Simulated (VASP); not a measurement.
# Al18Cl in VASP: notebook

Runs on Al18Cl. Level: PBEsol. Tasks: single point.

All numbers are computed with VASP 6.6.1; they aren't measurements. Logs are shortened: lines on timing, memory, paths and dates and some standing lists are left out, and cuts for length are marked.

## 1. The cell of the first run

The cell holds a slab with vacuum, 19 atoms: a = 12.150 Å, b = 5.728 Å, c = 15.864 Å, α = 90.00°, β = 90.00°, γ = 90.00°.

## 2. Single point, PBEsol

File INCAR:

```
SYSTEM = Al18Cl
PREC = Accurate
ENCUT = 520
EDIFF = 1E-6
ISMEAR = 0
SIGMA = 0.05
LREAL = Auto
LASPH = .True.
NELM = 100
ALGO = Normal
ISIF = 2
LWAVE = .False.
LCHARG = .False.
GGA = PS
NBANDS = 46
```

File KPOINTS:

```
regular mesh
0
Gamma
  2 4 1
  0 0 0
```

File POSCAR:

```
Al18Cl
1.0
   12.1500000000      0.0000000000      0.0000000000
    0.0000000000      5.7275650000      0.0000000000
    0.0000000000      0.0000000000     15.8637820000
Al Cl
18 1
Direct
    0.0000000000      0.0000000000      0.0630366706
    0.3333333333      0.0000000000      0.0630366706
    0.6666666667      0.0000000000      0.0630366706
    0.0000000000      0.4999999127      0.0630366706
    0.3333333333      0.4999999127      0.0630366706
    0.6666666667      0.4999999127      0.0630366706
    0.1698395885      0.2517162180      0.1567824117
    0.4982180247      0.2504748528      0.1536354950
    0.8333675720      0.2499536889      0.1532147252
    0.1697395885      0.7481697720      0.1564571424
    0.4980622222      0.7489245430      0.1538980427
    0.8333841152      0.7500354863      0.1532354012
    0.0006793416     -0.0000944555      0.2423400044
    0.3343857613     -0.0006529826      0.2383329524
    0.6654330864     -0.0002543838      0.2422475927
    0.0007413169      0.5001228271      0.2424297686
    0.3387552263      0.4988744781      0.2549813153
    0.6644410700      0.4998321276      0.2422937985
    0.3607243621      0.5006141353      0.3894209464
```

Potentials or basis: VASP PAW PBE potentials, release 64 (Al, Cl).

Run with:

```bash
$ cat potpaw_PBE.64/Al/POTCAR potpaw_PBE.64/Cl/POTCAR > POTCAR
$ mpirun -np 1 vasp_std > vasp.out
```

OUTCAR:

```text
SYSTEM = Al18Cl
   PREC = Accurate
   ENCUT = 520
   EDIFF = 1E-6
   ISMEAR = 0
   LREAL = Auto
   LASPH = .True.
   NELM = 100
   ISIF = 2
   GGA = PS

 ion  position               nearest neighbor table
   1  0.000  0.000  0.063-  13 2.84   9 2.86  12 2.86   4 2.86   4 2.86  10 2.92   7 2.92
   2  0.333  0.000  0.063-  14 2.78   8 2.85  11 2.86   5 2.86   5 2.86  10 2.87   7 2.87
   3  0.667  0.000  0.063-  15 2.84   9 2.86  12 2.86   6 2.86   6 2.86   8 2.88  11 2.89
   4  0.000  0.500  0.063-  16 2.85  12 2.86   9 2.86   1 2.86   1 2.86  10 2.91   7 2.91
   5  0.333  0.500  0.063-  11 2.85   8 2.85  10 2.86   7 2.86   2 2.86   2 2.86  17 3.05
   6  0.667  0.500  0.063-  18 2.84   9 2.86   3 2.86   3 2.86  12 2.86   8 2.88  11 2.88
   7  0.170  0.252  0.157-  14 2.79  10 2.84  16 2.84  13 2.85   5 2.86   2 2.87  10 2.88   4 2.91
                             1 2.92  17 2.94
   8  0.498  0.250  0.154-  14 2.80  18 2.85   5 2.85   2 2.85  11 2.85  15 2.86  11 2.87   6 2.88
                             3 2.88  17 2.89
   9  0.833  0.250  0.153-  13 2.86  16 2.86   1 2.86   4 2.86   3 2.86  12 2.86   6 2.86  12 2.86
                            15 2.87  18 2.87
  10  0.170  0.748  0.156-  14 2.79   7 2.84  16 2.85  13 2.86   5 2.86   2 2.87   7 2.88   4 2.91
                             1 2.92  17 2.95
  11  0.498  0.749  0.154-  14 2.79  18 2.84   5 2.85   8 2.85   2 2.86  15 2.86   8 2.87   6 2.88
                             3 2.89  17 2.89
  12  0.833  0.750  0.153-  13 2.86  16 2.86   1 2.86   4 2.86   9 2.86   3 2.86   6 2.86  15 2.86
                             9 2.86  18 2.87
  13  0.001  1.000  0.242-   1 2.84   7 2.85  10 2.86  12 2.86   9 2.86  16 2.86  16 2.87
  14  0.334  0.999  0.238-   2 2.78  10 2.79   7 2.79  11 2.79   8 2.80  17 2.87  17 2.88
  15  0.665  1.000  0.242-   3 2.84  11 2.86   8 2.86  18 2.86  12 2.86  18 2.86   9 2.87
  16  0.001  0.500  0.242-   7 2.84  10 2.85   4 2.85  12 2.86   9 2.86  13 2.86  13 2.87
  17  0.339  0.499  0.255-  19 2.15  14 2.87  14 2.88   8 2.89  11 2.89   7 2.94  10 2.95   5 3.05

  18  0.664  0.500  0.242-   6 2.84  11 2.84   8 2.85  15 2.86  15 2.86   9 2.87  12 2.87
  19  0.361  0.501  0.389-  17 2.15

  LATTYP: Found a simple orthorhombic cell.
 ALAT       =     5.7275650000
 B/A-ratio  =     2.1213203167
 C/A-ratio  =     2.7697253545

  Lattice vectors:

 A1 = (   0.0000000000,  -5.7275650000,   0.0000000000)
 A2 = (  12.1500000000,   0.0000000000,   0.0000000000)
 A3 = (   0.0000000000,   0.0000000000,  15.8637820000)

Analysis of symmetry for initial positions (statically):
=====================================================================
 Subroutine PRICEL returns:
 Original cell was already a primitive cell.

 Routine SETGRP: Setting up the symmetry group for a
 simple orthorhombic supercell.

 Subroutine GETGRP returns: Found  1 space group operations
 (whereof  1 operations were pure point group operations)
 out of a pool of  8 trial point group operations.

The static configuration has the point symmetry C_1 .

Analysis of symmetry for dynamics (positions and initial velocities):
=====================================================================
 Subroutine PRICEL returns:
 Original cell was already a primitive cell.

 Routine SETGRP: Setting up the symmetry group for a
 simple orthorhombic supercell.

 Subroutine GETGRP returns: Found  1 space group operations
 (whereof  1 operations were pure point group operations)
 out of a pool of  8 trial point group operations.

The dynamic configuration has the point symmetry C_1 .

 Subroutine INISYM returns: Found  1 space group operations
 (whereof  1 operations are pure point group operations),
 and found     1 'primitive' translations

----------------------------------------------------------------------------------------

                                     Primitive cell

  volume of cell :    1103.9592

  direct lattice vectors                    reciprocal lattice vectors
    12.150000000  0.000000000  0.000000000     0.082304527  0.000000000  0.000000000
     0.000000000  5.727565000  0.000000000     0.000000000  0.174594265  0.000000000
     0.000000000  0.000000000 15.863782000     0.000000000  0.000000000  0.063036671

  length of vectors
    12.150000000  5.727565000 15.863782000     0.082304527  0.174594265  0.063036671

  position of ions in fractional coordinates (direct lattice)
     0.000000000  0.000000000  0.063036671
     0.333333333  0.000000000  0.063036671
     0.666666667  0.000000000  0.063036671
     0.000000000  0.499999913  0.063036671
     0.333333333  0.499999913  0.063036671
     0.666666667  0.499999913  0.063036671
[... 11 lines left out ...]
     0.664441070  0.499832128  0.242293799
     0.360724362  0.500614135  0.389420946

  ion indices of the primitive-cell ions
   primitive index   ion index
                 1           1
                 2           2
                 3           3
                 4           4
                 5           5
                 6           6
[... 11 lines left out ...]
                18          18
                19          19

----------------------------------------------------------------------------------------

 KPOINTS: regular mesh

Automatic generation of k-mesh.
 Grid dimensions read from file:
 generate k-points for:    2    4    1

 Generating k-lattice:

  Cartesian coordinates                     Fractional coordinates (reciprocal lattice)
     0.041152263  0.000000000  0.000000000     0.500000000  0.000000000  0.000000000
     0.000000000  0.043648566  0.000000000     0.000000000  0.250000000  0.000000000
     0.000000000  0.000000000  0.063036671     0.000000000  0.000000000  1.000000000

  Length of vectors
     0.041152263  0.043648566  0.063036671

  Shift w.r.t. Gamma in fractional coordinates (k-lattice)
     0.000000000  0.000000000  0.000000000

 Subroutine IBZKPT returns following result:
 ===========================================

 Found      6 irreducible k-points:

 Following reciprocal coordinates:
            Coordinates               Weight
  0.000000  0.000000  0.000000      1.000000
  0.500000  0.000000  0.000000      1.000000
  0.000000  0.250000  0.000000      2.000000
  0.500000  0.250000  0.000000      2.000000
  0.000000  0.500000  0.000000      1.000000
  0.500000  0.500000  0.000000      1.000000
   k-points           NKPTS =      6   k-points in BZ     NKDIM =      6   number of bands    NBANDS=     46
   number of dos      NEDOS =    301   number of ions     NIONS =     19
   total plane-waves  NPLWV = 518400
   dimension x,y,z NGX =    90 NGY =   48 NGZ =  120
   dimension x,y,z NGXF=   180 NGYF=   96 NGZF=  240
   ions per type =              18   1
   NGX,Y,Z   is equivalent  to a cutoff of  12.31, 13.93, 12.58 a.u.
   NGXF,Y,Z  is equivalent  to a cutoff of  24.63, 27.86, 25.15 a.u.
 SYSTEM =  Al18Cl
   PREC   = accura    normal or accurate (medium, high low for compatibility)
   ISTART =      0    job   : 0-new  1-cont  2-samecut
   ICHARG =      2    charge: 1-file 2-atom 10-const
   ISPIN  =      1    spin polarized calculation?
   LNONCOLLINEAR =      F non collinear calculations
   LSORBIT =      F    spin-orbit coupling
   LASPH  =      T    aspherical Exc in radial PAW
   ENCUT  =  520.0 eV  38.22 Ry    6.18 a.u.  22.59 10.65 29.50*2*pi/ulx,y,z
   NELM   =    100;   NELMIN=  2; NELMDL= -5     # of ELM steps
   EDIFF  = 0.1E-05   stopping-criterion for ELM
   LREAL  =      T    real-space projection
   EDIFFG = 0.1E-04   stopping-criterion for IOM
   NSW    =      0    number of steps for IOM
   IBRION =     -1    ionic relax: 0-MD 1-quasi-New 2-CG
   NFREE  =      0    steps in history (QN), initial steepest desc. (CG)
   ISIF   =      2    stress and relaxation
   ISYM   =      2    0-nonsym 1-usesym 2-fastsym
   POTIM  = 0.5000    time-step for ionic-motion
   TEBEG  =    0.0;   TEEND  =   0.0 temperature during run
   PSTRESS=    0.0 pullay stress
   NELECT =      61.0000    total number of electrons
   NUPDOWN=      -1.0000    fix difference up-down
   EMIN   =  10.00;   EMAX   =-10.00  energy-range for DOS
   EFERMI =   0.00;   METHOD = LEGACY
   ISMEAR =     0;   SIGMA  =   0.05  broadening in eV -4-tet -1-fermi 0-gaus
   EFERMI_NEDOS =   21; number of points for ismear=-14 and -15
   IALGO  =     38    algorithm
   IMIX   =      4    mixing-type and parameters
     AMIX     =   0.40;   BMIX     =  1.00
     AMIX_MAG =   1.60;   BMIX_MAG =  1.00
  volume/ion in A,a.u.               =      58.10       392.10
  Fermi-wavevector in a.u.,A,eV,Ry     =   0.623544  1.178327  5.290042  0.388807
  Thomas-Fermi vector in A             =   1.683788
   LORBIT       =      0    0 simple, 1 ext, 2 COOP (PROOUT), +10 PAW based schemes
   GGA     = PS    functional components
   LHFCALC =     F    Hartree Fock is set to
   AEXX    =    0.0000 exact exchange contribution
   IVDW    =     0    specifies the selected vdW correction
   LEPSILON=     F    determine dielectric tensor
   LRPA    =     F    only Hartree local field effects (RPA)
 non-spin polarized calculation
 Gauss-broadening in eV      SIGMA  =   0.05
  energy-cutoff  :      520.00
  volume of cell :     1103.96
 maximum number of plane-waves:     29758
   NGX = 45   NGY = 21   NGZ = 59

 number of electron      61.0000003 magnetization

 Free energy of the ion-electron system (eV)
  ---------------------------------------------------
  ext. energy  EPLUGINS =         0.00000000
  ---------------------------------------------------
  free energy    TOTEN  =       -67.99318998 eV

  energy without entropy =      -67.98380508  energy(sigma->0) =      -67.98849753

 E-fermi :  -0.8183     XC(G=0):  -4.2455

 val. band max:       -0.8244573610   @ k =   0.5000   0.0000   0.0000
 cond. band min:      -0.7880874928   @ k =   0.5000   0.5000   0.0000
 fundamental gap:      0.0363698682
 Fermi energy:        -0.8182804469

 k-point     1 :       0.0000    0.0000    0.0000
  band No.  band energies     occupation
      1     -16.1836      2.00000
      2     -10.4896      2.00000
      3      -9.5324      2.00000
      4      -9.5094      2.00000
      5      -6.9932      2.00000
      6      -6.5979      2.00000
[... 259 lines left out ...]
     41       1.6041      0.00000
     42       1.6073      0.00000
 [bands above 42 left out]

------------------------ aborting loop because EDIFF is reached ----------------------------------------

  FORCE on cell =-STRESS in cart. coord.  units (eV):
  Direction    XX          YY          ZZ          XY          YZ          ZX
  --------------------------------------------------------------------------------------
  -------------------------------------------------------------------------------------
  Total      -12.8819178    -26.8753291      0.1223265     -0.0025604      0.0150571     -0.2928018
  in kB      -18.6955423    -39.0041964      0.1775326     -0.0037159      0.0218524     -0.4249435
  external PRESSURE =     -19.1740687 kB  Pullay stress =       0.0000000 kB

 VOLUME and BASIS-vectors are now :
 -----------------------------------------------------------------------------
  energy-cutoff  :      520.00
  volume of cell :     1103.96
      direct lattice vectors                 reciprocal lattice vectors
    12.150000000  0.000000000  0.000000000     0.082304527  0.000000000  0.000000000
     0.000000000  5.727565000  0.000000000     0.000000000  0.174594265  0.000000000
     0.000000000  0.000000000 15.863782000     0.000000000  0.000000000  0.063036671

 POSITION                                       TOTAL-FORCE (eV/Angst)
 -----------------------------------------------------------------------------------
      0.00000      0.00000      1.00000         0.085638      0.000533      0.061388
      4.05000      0.00000      1.00000        -0.035485      0.001773     -0.288876
      8.10000      0.00000      1.00000        -0.025072     -0.002674      0.015187
      0.00000      2.86378      1.00000         0.107542     -0.000860      0.067358
      4.05000      2.86378      1.00000        -0.016708     -0.004836      0.064481
      8.10000      2.86378      1.00000        -0.052826      0.001095      0.028675
[... 11 lines left out ...]
      8.07296      2.86282      3.84370         0.007389     -0.001685      0.007607
      4.38280      2.86730      6.17769        -0.051062     -0.000386      0.015690
 -----------------------------------------------------------------------------------
    total drift:                                0.001811      0.000999     -0.007680

  FREE ENERGIE OF THE ION-ELECTRON SYSTEM (eV)
  ---------------------------------------------------
  free  energy   TOTEN  =       -67.9931899841 eV

  energy  without entropy=      -67.9838050790  energy(sigma->0) =      -67.98849753
```

Run time: 9.8 min. Hardware: 1 thread of AMD EPYC 7R13 (Zen 3), shared host; peak memory 0.97 GiB.

What came out:

```
Free energy            : -67.9932 eV
Largest force          : 0.291 eV/Å
Band gap on the k mesh : zero (an odd number of electrons rules out a gap without spin polarisation)
```

Forces in eV/Å, atoms in the order of the input:
```
Al   0.086  0.001  0.061
Al  -0.035  0.002 -0.289
Al  -0.025 -0.003  0.015
Al   0.108 -0.001  0.067
Al  -0.017 -0.005  0.064
Al  -0.053  0.001  0.029
Al   0.000 -0.002 -0.007
Al   0.004  0.000  0.005
Al  -0.012 -0.002  0.002
Al   0.004  0.000  0.002
Al   0.012  0.000 -0.003
Al  -0.013  0.001  0.000
Al  -0.002  0.002  0.004
Al  -0.002  0.004  0.013
Al   0.004  0.003  0.011
Al  -0.002 -0.002  0.003
Al  -0.013  0.003 -0.003
Al   0.007 -0.002  0.008
Cl  -0.051  0.000  0.016
```

Caveat: there is no dipole correction, which matters where the two faces differ; the PAW data sets were made with another functional, which shifts forces and pressure a little.

## 3. Single point, PBEsol

INCAR, as its differences from that of step 2:

```diff
@@ -8,3 +8,3 @@
 LASPH = .True.
-NELM = 100
+NELM = 60
 ALGO = Normal
```

File KPOINTS:

```
Automatic mesh
0
Gamma
  2 4 1
  0 0 0
```

File POSCAR:

```
Al18Cl
1.0
   12.1500000000      0.0000000000      0.0000000000
    0.0000000000      5.7275650000      0.0000000000
    0.0000000000      0.0000000000     15.8637820000
Al Cl
18 1
Direct
    0.0000000000      0.0000000000      0.0630366706
    0.3333333333      0.0000000000      0.0630366706
    0.6666666667      0.0000000000      0.0630366706
    0.0000000000      0.4999999127      0.0630366706
    0.3333333333      0.4999999127      0.0630366706
    0.6666666667      0.4999999127      0.0630366706
    0.1675339918      0.2509364800      0.1538960886
    0.4991548148      0.2508944028      0.1539139280
    0.8333340741      0.2497223515      0.1527010394
    0.1701865021      0.7492004019      0.1549648123
    0.4963088889      0.7491071686      0.1553872210
    0.8333432099      0.7502235243      0.1541339890
    0.0011744033     -0.0004925304      0.2426673539
    0.3332427160      0.0037026206      0.2407235551
    0.6655824691     -0.0004843245      0.2426345748
    0.0014535802      0.5019160848      0.2424734531
    0.3331600823      0.4771093824      0.2513165524
    0.6652725103      0.5018658016      0.2424601523
    0.3314450206      0.6223386378      0.3785722724
```

Potentials or basis: VASP PAW PBE potentials, release 64 (Al, Cl).

Run with:

```bash
$ cat potpaw_PBE.64/Al/POTCAR potpaw_PBE.64/Cl/POTCAR > POTCAR
$ mpirun -np 1 vasp_std > vasp.out
```

It took 9.3 min on 1 thread of AMD EPYC 7R13 (Zen 3), shared host; peak memory 0.97 GiB.

Results (log left out):

```
Free energy            : -67.9857 eV
Largest force          : 0.358 eV/Å
Band gap on the k mesh : zero (an odd number of electrons rules out a gap without spin polarisation)
```

Forces on the atoms (eV/Å):
```
Al   0.051 -0.037  0.030
Al   0.003  0.287 -0.214
Al  -0.055 -0.040  0.032
Al   0.074  0.041  0.042
Al   0.002 -0.287  0.035
Al  -0.078  0.043  0.045
Al  -0.001 -0.001  0.000
Al  -0.002  0.000  0.001
Al   0.001  0.000  0.002
Al   0.000  0.001  0.005
Al   0.000  0.000  0.000
Al   0.001  0.000  0.001
Al  -0.002  0.002  0.001
Al   0.000 -0.004  0.002
Al   0.002  0.001  0.003
Al  -0.001 -0.002  0.003
Al  -0.002  0.012  0.010
Al   0.002 -0.002  0.004
Cl   0.005 -0.015 -0.002
```

Levels at points of the mesh, in eV from the Fermi level:
```tsv
k point	band 29	band 30	band 31	band 32	band 33	band 34
(0.00, 0.00, 0.00)	-1.14	-1.06	-1.04	-0.67	-0.59	-0.20
(0.50, 0.00, 0.00)	-0.81	-0.45	-0.01	0.08	0.31	0.38
(0.00, 0.50, 0.00)	-0.44	-0.40	-0.28	0.10	0.16	0.57
(0.50, 0.50, 0.00)	0.01	0.34	0.40	0.42	0.47	0.59
```

Caveat: there is no dipole correction, which matters where the two faces differ; the PAW data sets were made with another functional, which shifts forces and pressure a little.

## 4. Single point, PBEsol

File INCAR:

```
  PREC = Accurate
  ENCUT = 520
  EDIFF = 1E-7
  ISMEAR = 0
  SIGMA = 0.05
  LREAL = Auto
  LASPH = T
  NELM = 100
  ALGO = Normal
  ISIF = 2
  LWAVE = F
  LCHARG = T
  GGA = PS
  LELF = T
  LVHAR = T
  NBANDS = 46
```

File KPOINTS:

```
Automatic mesh
0
Gamma
  2 4 1
```

File POSCAR:

```
Al18Cl
1.0
   12.1500000000      0.0000000000      0.0000000000
    0.0000000000      5.7275650000      0.0000000000
    0.0000000000      0.0000000000     15.8637820000
Al Cl
18 1
Direct
    0.0000000000      0.0000000000      0.0630366706
    0.3333333333      0.0000000000      0.0630366706
    0.6666666667      0.0000000000      0.0630366706
    0.0000000000      0.4999999127      0.0630366706
    0.3333333333      0.4999999127      0.0630366706
    0.6666666667      0.4999999127      0.0630366706
    0.1666080658      0.2499437370      0.1505560276
    0.4992919342      0.2499776083      0.1521514227
    0.8328241975      0.2499519429      0.1514978585
    0.1673712757      0.7499405070      0.1554765440
    0.4990595062      0.7499412054      0.1446435661
    0.8246934156      0.7498954617      0.1622765618
   -0.0008088066     -0.0005773832      0.2422939246
    0.3347701235     -0.0005417660      0.2423473167
    0.6601089712      0.0152354447      0.2463890389
   -0.0008052675      0.5003491012      0.2422914662
    0.3347590947      0.5003992098      0.2423397523
    0.6601138272      0.4844713242      0.2463901105
    0.5838525103      0.7496868215      0.3519136231
```

Run with:

```bash
$ cat potpaw_PBE.64/Al/POTCAR potpaw_PBE.64/Cl/POTCAR > POTCAR
$ mpirun -np 1 vasp_std > vasp.out
```

Wall time 12 min (1 thread of AMD EPYC 7R13 (Zen 3), shared host); peak memory 0.98 GiB.

The run converged. Its results:

- Free energy: -67.8203 eV
- Largest force: 0.429 eV/Å
- Band gap on the k mesh: zero (an odd number of electrons rules out a gap without spin polarisation)

Forces on the atoms (eV/Å):
```
Al  -0.123 -0.071  0.055
Al  -0.086  0.058 -0.099
Al   0.045  0.324  0.024
Al  -0.123  0.071  0.055
Al  -0.086 -0.059 -0.100
Al   0.045 -0.325  0.024
Al   0.004 -0.001  0.003
Al  -0.013 -0.001 -0.003
Al   0.001 -0.001  0.002
Al  -0.021  0.000 -0.022
Al   0.001  0.000  0.013
Al  -0.022  0.001  0.016
Al  -0.006 -0.005  0.001
Al  -0.011 -0.016 -0.018
Al  -0.007  0.001  0.003
Al  -0.005  0.006  0.002
Al  -0.012  0.016 -0.018
Al  -0.007  0.001  0.004
Cl   0.426  0.000  0.057
```

Levels at points of the mesh, in eV from the Fermi level:
| k point | band 28 | band 29 | band 30 | band 31 | band 32 | band 33 |
| --- | --- | --- | --- | --- | --- | --- |
| (0.00, 0.00, 0.00) | -1.31 | -1.13 | -1.01 | -0.94 | -0.58 | -0.35 |
| (0.50, 0.00, 0.00) | -0.98 | -0.89 | -0.33 | 0.03 | 0.19 | 0.32 |
| (0.00, 0.50, 0.00) | -0.45 | -0.43 | -0.34 | -0.27 | 0.17 | 0.24 |
| (0.50, 0.50, 0.00) | -0.41 | -0.03 | 0.41 | 0.44 | 0.50 | 0.52 |

Caveat: there is no dipole correction, which matters where the two faces differ; the PAW data sets were made with another functional, which shifts forces and pressure a little.

[end of part 1 of 2]

The gap in the log of VASP goes by the Fermi energy; the results here count the filled bands.